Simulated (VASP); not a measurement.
SnS2:

```
CELL_PARAMETERS angstrom
3.71255 0.00000 0.00000
-1.85628 3.21517 0.00000
0.00000 0.00000 6.50096
ATOMIC_POSITIONS crystal
Sn 0.00000 0.00000 0.00000
S 0.33333 0.66667 0.22701
S 0.66667 0.33333 0.77299
```

```yaml
Program: VASP 6.6.1
Task: relaxation of shape and atoms at fixed volume
Functional: r2SCAN
Potentials_or_basis: VASP PAW PBE potentials, release 64 (Sn_d, S)
Cutoff: 550 eV
k_mesh: 12 × 12 × 6
Occupations: gaussian, width 0.02 eV
Spin: no spin polarisation
```

At the start: pressure -2.3 GPa; volume 25.87 Å³/atom.

How do energy, volume and symmetry change on relaxing?

Over 6 steps the energy falls by 4.3 meV/atom; space group P-3m1 (No. 164, to 0.1 Å) before and after.

Step by step:
| step | energy change (eV) | largest force (eV/Å) | pressure (GPa) | volume (Å³) |
| --- | --- | --- | --- | --- |
| 1 | 0.0000 | 0.2784 | -2.29 | 77.60 |
| 2 | -0.0062 | 0.1493 | -1.74 | 77.60 |
| 3 | -0.0094 | 0.0229 | -1.01 | 77.60 |
| 4 | -0.0123 | 0.0040 | -0.70 | 77.60 |
| 5 | -0.0130 | 0.0106 | -0.48 | 77.60 |
| 6 | -0.0130 | 0.0099 | -0.49 | 77.60 |

Final structure:
```cif
data_structure
_symmetry_space_group_name_H-M 'P 1'
_symmetry_Int_Tables_number 1
_cell_length_a 3.6800
_cell_length_b 3.6800
_cell_length_c 6.6166
_cell_angle_alpha 90.000
_cell_angle_beta 90.000
_cell_angle_gamma 120.000
_cell_volume 77.60
loop_
_atom_site_label
_atom_site_type_symbol
_atom_site_fract_x
_atom_site_fract_y
_atom_site_fract_z
_atom_site_occupancy
Sn1 Sn 0.00000 0.00000 0.00000 1
S1 S 0.33333 0.66667 0.22099 1
S2 S 0.66667 0.33333 0.77901 1
```

Caveat: the PAW data sets were made with another functional, which shifts forces and pressure a little.

Run time: the r2SCAN cell relaxation behind this (3 atoms in its input) took 75 min of wall time on one MPI rank of virtual AMD Turin. Command: `mpirun -np 1 vasp_std > vasp.out`. The host was shared with other jobs.
